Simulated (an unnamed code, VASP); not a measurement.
**CsI: VASP beside the unnamed code**

Contents of POSCAR:

```
CsI
1.0
   -0.0975138180      3.8927671853      3.8927671853
    3.8927671853     -0.0975138180      3.8927671853
    3.7952533673      3.7952533673      0.0000000000
Cs I
1 1
Direct
    0.0000000000      0.0000000000      0.0000000000
    0.5000000000      0.5000000000      0.5000000000
```

INCAR.step1

```
SYSTEM = CsI
  PREC = Accurate
  ENCUT = 550
  ISMEAR = 0
  SIGMA = 0.01
  LREAL = .False.
  LASPH = .True.
  NELM = 120
  NBANDS = 15
  GGA = PE
  ALGO = Normal
  EDIFF = 1E-5
  LWAVE = .True.
  LCHARG = .False.
  GGA_COMPAT = .False.
```

Contents of INCAR.step2:

```
SYSTEM = CsI
  PREC = Accurate
  ENCUT = 550
  EDIFF = 1E-6
  ISMEAR = 0
  SIGMA = 0.01
  LREAL = .False.
  LASPH = .True.
  NELM = 120
  ALGO = Normal
  ISIF = 2
  LWAVE = .False.
  LCHARG = .False.
  METAGGA = R2SCAN
  LMIXTAU = .True.
  NBANDS = 15
  ISTART = 1
  GGA_COMPAT = .False.
```

File KPOINTS:

```
regular mesh
0
Gamma
  6 6 6
  0 0 0
```

Input for the unnamed code:

```yaml
crystal:
  lattice:
    - [-0.097513818, 3.8927671853, 3.8927671853]
    - [3.8927671853, -0.097513818, 3.8927671853]
    - [3.7952533673, 3.7952533673, 0.0]
  atoms:
    - { symbol: Cs, position: [0.0, 0.0, 0.0] }
    - { symbol: I, position: [0.5, 0.5, 0.5] }
kpoints:
  mp_grid: { grid: [6, 6, 6] }
  band_path:
    path:
      - [0.0, 0.0, 0.0]
      - [0.5, 0.0, 0.5]
      - [0.625, 0.25, 0.625]
      - [0.375, 0.375, 0.75]
      - [0.5, 0.5, 0.5]
      - [0.5, 0.25, 0.75]
    npoints: 1
hamiltonian:
  xc: r2scan
scf:
  occupations: { method: fixed }
  n_extra_bands: 4
output:
  forces: true
  stress: true
  eigenvalues: true
  write_density: true
  write_potential: true
  elf: true
  volumetric_format: npy
```

Change from the starting cell: shear_xy strain -5.0%.

Alike in both runs: task single point; functional r2SCAN; k mesh 6 × 6 × 6; no spin polarisation.

|  | VASP | unnamed code |
| --- | --- | --- |
| version | VASP 6.6.1 | unnamed code |
| potentials or method | VASP PAW PBE potentials, release 64 (Cs_sv, I) | plane waves, PAW |
| plane-wave cutoff (eV) | 550 | 500 |
| occupations | gaussian, width 0.01 eV | fixed |
| valence electrons in the cell | 16 | 26 |

The unnamed code gave:

- gap on the k mesh at the Fermi level (eV): 4.44
- pressure (GPa): 0.0
- traceless stress, the component that is largest in VASP (GPa): 0.11

Question: Estimate VASP's values.

Answer: gap on the k mesh at the Fermi level (eV): 4.42; pressure (GPa): 0.0; traceless stress, the component that is largest in VASP (GPa): 0.11.

VASP's potentials were made for PBE, not for r2SCAN. VASP's potentials hold 16 valence electrons a cell and the unnamed code's 26, so a difference there can come from the potentials and not from the codes.

Spin-orbit coupling is off throughout.

Run times:

- unnamed code: 9.2 s of wall time on 4 threads of an Arm Neoverse N1, started by `dft run input.yaml --threads 4 --pin off --max-ram 3686MiB --backend cpu --events-out ev --progress --plain --runs-dir out`.

Each run was timed once on a host shared with other jobs, which can slow it. A run may also have computed things that aren't shown. The unnamed code was a development build. These times show the scale of the cost.
